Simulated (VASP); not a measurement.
The system is TiWN.

```
Ti W N
1.0
     4.18369    0.00000    0.00000
    -2.09185    3.62319    0.00000
     0.00000    0.00000    2.70771
Ti W N
1 1 1
Direct
  0.66667 0.33333 0.50000
  0.33333 0.66667 0.50000
  0.00000 0.00000 0.00000
```

```yaml
Program: VASP 6.6.1
Task: relaxation of cell and atoms
Functional: PBE
Potentials_or_basis: VASP PAW PBE potentials, release 64 (Ti_sv, W_sv, N)
Cutoff: 600 eV
k_mesh: 12 × 12 × 18
Occupations: gaussian, width 0.1 eV
Spin: no spin polarisation
Hubbard_terms: Ti d U = 2.0 eV
```

At the start: pressure 3.5 GPa; volume 13.68 Å³/atom.

Where does the relaxation end?

Over 8 steps the energy falls by 7.0 meV/atom and the volume is 14.06 Å³/atom (+2.7 %); space group P-6m2 (No. 187, to 0.05 Å).

Step by step:
| step | energy change (eV) | largest force (eV/Å) | pressure (GPa) | volume (Å³) |
| --- | --- | --- | --- | --- |
| 1 | 0.0000 | 0.0000 | 3.46 | 41.04 |
| 2 | -0.0137 | 0.0000 | -2.42 | 42.82 |
| 3 | -0.0171 | 0.0000 | -0.67 | 42.25 |
| 4 | -0.0204 | 0.0000 | 0.06 | 42.09 |
| 5 | -0.0207 | 0.0000 | 0.42 | 42.01 |
| 6 | -0.0210 | 0.0000 | -0.15 | 42.21 |
| 7 | -0.0210 | 0.0000 | -0.08 | 42.18 |
| 8 | -0.0210 | 0.0000 | -0.04 | 42.17 |

Final structure:
```
Ti W N
1.0
     4.26628    0.00000    0.00000
    -2.13314    3.69471    0.00000
     0.00000    0.00000    2.67527
Ti W N
1 1 1
Cartesian
  2.1331 1.2316 1.3376
  0.0000 2.4631 1.3376
  0.0000 0.0000 0.0000
```

Caveat: U without spin polarisation on a metal has little footing.

Run time: the PBE+U cell relaxation behind this (3 atoms in its input) took 15 min on one MPI rank of Intel Xeon 6975P-C. Launch command: `mpirun -np 1 vasp_std > vasp.out`. The host was shared with other jobs.
